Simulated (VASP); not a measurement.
Write the native input for VASP 6.6.1 that does the following.

* Task: relaxation of the atoms
* Functional: r2SCAN
* Potentials or basis: VASP PAW PBE potentials, release 64 (Ta_pv, C)
* Cutoff: 520 eV
* k mesh: 18 × 18 × 10
* Occupations: gaussian, width 0.1 eV
* Spin: no spin polarisation
* Dipole correction: no
* Further INCAR settings: ALGO = Normal; EDIFF = 1e-06; IBRION = 2; EDIFFG = -0.008; NSW = 60

The system is Ta2C.

```
Ta C
1.0
     3.04796    0.00000    0.00000
    -1.52398    2.63961    0.00000
     0.00000    0.00000    4.84345
Ta C
2 1
Direct
  0.33333 0.66667 0.25511
  0.66667 0.33333 0.74489
  0.00000 0.00000 0.00000
```

This cell differs from its parent crystal: equal strain along all axes, cell held: -2.0 %.

One way to write it, as run:

POSCAR

```
Ta2C
1.0
    3.0479611668      0.0000000000      0.0000000000
   -1.5239805834      2.6396118002      0.0000000000
    0.0000000000      0.0000000000      4.8434529683
Ta C
2 1
Direct
    0.3333333333      0.6666666667      0.2551107031
    0.6666666667      0.3333333333      0.7448892969
    0.0000000000      0.0000000000      0.0000000000
```

INCAR.step1

```
PREC = Accurate ; ENCUT = 520
ISMEAR = 0 ; SIGMA = 0.1
LREAL = False ; LASPH = True
NELM = 100 ; GGA = PE
ALGO = Normal ; EDIFF = 1E-4
LWAVE = True ; LCHARG = False
KPAR = 4
```

INCAR.step2

```
PREC = Accurate ; ENCUT = 520
EDIFF = 1E-6 ; ISMEAR = 0
SIGMA = 0.1 ; LREAL = False
LASPH = True ; NELM = 100
ALGO = Normal ; ISIF = 2
LWAVE = False ; LCHARG = False
METAGGA = R2SCAN ; LMIXTAU = True
IBRION = 2 ; NSW = 60
EDIFFG = -0.008 ; ISTART = 1
KPAR = 4
```

KPOINTS

```
regular mesh
0
Gamma
  18 18 10
```

Potentials or basis: VASP PAW PBE potentials, release 64 (Ta_pv, C).

Run with:

```console
$ cat potpaw_PBE.64/Ta_pv/POTCAR potpaw_PBE.64/C/POTCAR > POTCAR
$ cp INCAR.step1 INCAR
$ mpirun -np 4 vasp_std > vasp.out
$ cp INCAR.step2 INCAR
$ mpirun -np 4 vasp_std > vasp.out
```

Results of the run:

```yaml
Energy_gained_by_relaxing: 0.9 meV/atom
Ionic_steps: 3
Pressure_after_relaxing: 19.7 GPa
Band_gap_on_the_k_mesh: zero (bands 13 and 14 overlap by 0.90 eV)
```

Caveat: the cell differs from its parent crystal (equal strain along all axes, cell held: -2.0 %); the PAW data sets were made with another functional, which shifts forces and pressure a little; spin-orbit coupling is left out, which moves the levels of the heavy elements.

It took 4.4 min on 4 MPI ranks on Intel(R) Xeon(R) Platinum 8259CL CPU @ 2.50GHz (Skylake/Cascade Lake), with other jobs on the host, peak memory 0.33 GiB a rank.
